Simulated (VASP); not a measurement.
A run of VASP 6.6.1 is set up as follows.

Contents of INCAR:

```
SYSTEM = Te
  PREC = Accurate
  ENCUT = 520
  EDIFF = 1E-8
  ISMEAR = -1
  SIGMA = 0.05
  LREAL = .FALSE.
  LASPH = .TRUE.
  NELM = 60
  ALGO = Normal
  ISIF = 2
  LWAVE = .FALSE.
  LCHARG = .FALSE.
  GGA = PE
  LEFG = .TRUE.
  NBANDS = 9
```

KPOINTS

```
regular mesh
0
G
  14 14 14
  0 0 0
```

Contents of POSCAR:

```
Te
1.0
   -1.9639801922      1.9639801922      1.9639801922
    1.9639801922     -1.9639801922      1.9639801922
    1.9639801922      1.9639801922     -1.9639801922
Te
1
Direct
    0.0000000000      0.0000000000      0.0000000000
```

Potentials or basis: VASP PAW PBE potentials, release 64 (Te).

Launch:

```bash
$ cat potpaw_PBE.64/Te/POTCAR > POTCAR
$ mpirun -np 1 vasp_std > vasp.out
```

(1) Estimate the band gap on the k mesh.

(2) Predict the pressure.

Results:

(1) zero (band 3 reaches 9.66 eV, above the bottom of band 4 at 4.27 eV).

(2) -2.8 GPa.

Caveat: without QUAD_EFG the Cq values of the log hold for a quadrupole moment of 1 mb, not for the nuclei; spin-orbit coupling is left out, which moves the levels of the heavy elements.

The VASP run behind this took 12 s on one MPI rank of Intel Xeon 6975P-C (Granite Rapids). The host was shared with other jobs, which can slow a run.
